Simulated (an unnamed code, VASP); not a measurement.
**Two plane-wave programs on Hf3Te**

INCAR

```
  ALGO = Fast
  EDIFF = 1E-6
  EDIFFG = -0.01
  ENCUT = 600
  GGA = PE
  IBRION = 2
  ISIF = 3
  ISMEAR = 0
  KPAR = 4
  LASPH = T
  LCHARG = F
  LREAL = F
  LWAVE = F
  NELM = 100
  NSW = 100
  PREC = Accurate
  SIGMA = 0.1
```

Contents of KPOINTS:

```
k-points
0
Gamma
  16 16 16
```

Contents of POSCAR:

```
Hf3Te
1.0
   -2.1753363540      2.1753363540      4.8591928947
    2.1753363540     -2.1753363540      4.8591928947
    2.1753363540      2.1753363540     -4.8591928947
Hf Te
3 1
Direct
    0.5000000000      0.5000000000      0.0000000000
    0.2500000000      0.7500000000      0.5000000000
    0.7500000000      0.2500000000      0.5000000000
    0.0000000000      0.0000000000      0.0000000000
```

Input for the unnamed code:

```yaml
crystal:
  lattice:
    - [-2.175336354, 2.175336354, 4.8591928947]
    - [2.175336354, -2.175336354, 4.8591928947]
    - [2.175336354, 2.175336354, -4.8591928947]
  atoms:
    - { symbol: Hf, position: [0.5, 0.5, 0.0] }
    - { symbol: Hf, position: [0.25, 0.75, 0.5] }
    - { symbol: Hf, position: [0.75, 0.25, 0.5] }
    - { symbol: Te, position: [0.0, 0.0, 0.0] }
basis:
  ecutwfc: 420
kpoints:
  mp_grid: { grid: [16, 16, 16] }
hamiltonian:
  xc: pbe
scf:
  occupations: { method: gaussian, width: 0.1 }
output:
  forces: true
  stress: true
  eigenvalues: true
relax:
  adjacent_minimum: "off"
  f_tol: 0.01
  max_steps: 80
  cell: { stress_tol: 0.05 }
```

Alike in both runs: task relaxation of cell and atoms; functional PBE; k mesh 16 × 16 × 16; occupations gaussian, width 0.1 eV; no spin polarisation.

|  | VASP | unnamed code |
| --- | --- | --- |
| version | VASP 6.6.1 | unnamed code |
| potentials or method | VASP PAW PBE potentials, release 64 (Hf_pv, Te) | scalar-relativistic, plane waves, PAW |
| plane-wave cutoff (eV) | 600 | 420 |
| valence electrons in the cell | 36 | 94 |

|  | VASP | unnamed code | unnamed code less VASP |
| --- | --- | --- | --- |
| gap on the k mesh at the Fermi level, each at its own relaxed structure (eV) | none | none | - |
| relaxed volume (Å³/atom) | 22.02 | 22.11 | +0.093 |
| relaxed length of the cell vector where the two differ most in proportion (Å) | 5.578 | 5.583 | +0.0057 |

A gap of «none» marks a metal or a gap that the smearing closes. VASP's potentials hold 36 valence electrons a cell and the unnamed code's 94, so a difference there can come from the potentials and not from the codes.

Spin-orbit coupling is off throughout.

Cost of the runs:

- unnamed code: 22 min of wall time on 1 thread (processor not recorded), started by `dft run input.yaml --threads 1 --pin off --max-ram 2560MiB --backend cpu --events-out ev --progress --plain --runs-dir out`.

Each run was timed once on a shared host, so it is rough. The unnamed code's time covers its whole relaxation, of 6 steps. The unnamed code was a development build. These times show the scale of the cost.
